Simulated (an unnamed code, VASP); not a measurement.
## One calculation of Gd, two programs

Contents of INCAR:

```
SYSTEM = Gd
ALGO = Normal
EDIFF = 1E-7
EDIFFG = -0.005
ENCUT = 600
GGA = PE
IBRION = 2
ISIF = 3
ISMEAR = -1
ISPIN = 2
LASPH = .True.
LCHARG = .False.
LMAXMIX = 6
LORBIT = 11
LREAL = .False.
LWAVE = .False.
MAGMOM = 7
NELM = 150
NSW = 100
PREC = Accurate
SIGMA = 0.05
```

The input KPOINTS:

```
k-points
0
Gamma
  13 13 13
  0 0 0
```

POSCAR

```
Gd
1.0
   -1.9182354071      1.9182354071      1.9182354071
    1.9182354071     -1.9182354071      1.9182354071
    1.9182354071      1.9182354071     -1.9182354071
Gd
1
Direct
    0.0000000000      0.0000000000      0.0000000000
```

Input for the unnamed code:

```yaml
crystal:
  lattice:
    - [-1.9182354071, 1.9182354071, 1.9182354071]
    - [1.9182354071, -1.9182354071, 1.9182354071]
    - [1.9182354071, 1.9182354071, -1.9182354071]
  atoms:
    - { symbol: Gd, position: [0.0, 0.0, 0.0], spin: 7.0 }
magnetization:
  spin_polarized: true
kpoints:
  mp_grid: { grid: [13, 13, 13] }
scf:
  occupations: { method: fermi_dirac, width: 0.05 }
hamiltonian:
  xc: pbe
  pseudopotentials: { kind: paw }
output:
  forces: true
  stress: true
relax:
  f_tol: 0.005
  max_steps: 80
  cell: {}
```

Alike in both runs: task relaxation of cell and atoms; functional PBE; k mesh 13 × 13 × 13; occupations fermi-dirac, width 0.05 eV; collinear spin.

|  | VASP | unnamed code |
| --- | --- | --- |
| version | VASP 6.6.1 | unnamed code |
| potentials or method | VASP PAW PBE potentials, release 64 (Gd) | PAW with the unnamed code's default frozen-core files, scalar-relativistic |
| plane-wave cutoff (eV) | 600 | 420 |
| valence electrons in the cell | 18 | 18 |

```csv
,VASP,unnamed code,unnamed code less VASP
net moment per atom (μB),7.65,7.64,-0.007
size of the moment on the site where the two differ most (μB),7.01,7.35,+0.336
relaxed volume (Å³/atom),33.12,33.12,-0.005
relaxed length of the cell vector where the two differ most in proportion (Å),3.504,3.504,-0.0002
```

Site moments also hang on the region over which each program counts them.

Neither program's run includes spin-orbit coupling. Noted on VASP's run: the volume moved by over 15 %.
